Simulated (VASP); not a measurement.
Wanted: the native input for a VASP 6.6.1 run.

- Task: single point
- Functional: PBE
- Dispersion: D3(BJ)
- Potentials or basis: VASP PAW PBE potentials, release 64 (As_d)
- Cutoff: 400 eV
- k mesh: 9 × 9 × 1
- Occupations: gaussian, width 0.05 eV
- Spin: no spin polarisation
- Dipole correction: yes
- Further INCAR settings: ALGO = Normal; EDIFF = 1e-06; NBANDS = 38; NELMDL = -8

The structure of As lies in POSCAR:

```
As
1.0
    3.5716242608      0.0000000000      0.0000000000
   -1.7858121304      3.0931173426      0.0000000000
    0.0000000000      0.0000000000     20.2951239197
As
4
Direct
    0.3333333333      0.6666666667      0.2217281362
    0.6666666667      0.3333333333      0.2905900936
    0.6666666667      0.6666666667      0.4517125392
    0.3333333333      1.0000000000      0.5205744967
```

This cell differs from its parent crystal: layers slid over each other.

These files were run (other wordings do the same):

INCAR

```
ALGO = Normal
DIPOL = 0.5 0.5 0.371
EDIFF = 1E-6
ENCUT = 400
GGA = PE
GGA_COMPAT = False
IDIPOL = 3
ISIF = 2
ISMEAR = 0
IVDW = 12
LASPH = True
LCHARG = False
LDIPOL = True
LREAL = False
LWAVE = False
NBANDS = 38
NELM = 120
NELMDL = -8
PREC = Accurate
SIGMA = 0.05
```

KPOINTS

```
k-points
0
Gamma
  9 9 1
```

Potentials or basis: VASP PAW PBE potentials, release 64 (As_d).

The run is started by

```bash
$ cat potpaw_PBE.64/As_d/POTCAR > POTCAR
$ mpirun -np 1 vasp_std > vasp.out
```

Results of the run:

The largest force is 0.082 eV/Å and the band gap on the k mesh is 0.90 eV (least direct gap 1.46 eV). The dispersion energy per atom is -0.273 eV.

Caveat: the cell differs from its parent crystal (layers slid over each other).

Wall time 4.6 min on 1 thread of Intel(R) Xeon(R) Platinum 8175M CPU @ 2.50GHz (Skylake/Cascade Lake), with other jobs on the host, peak memory 0.32 GiB.
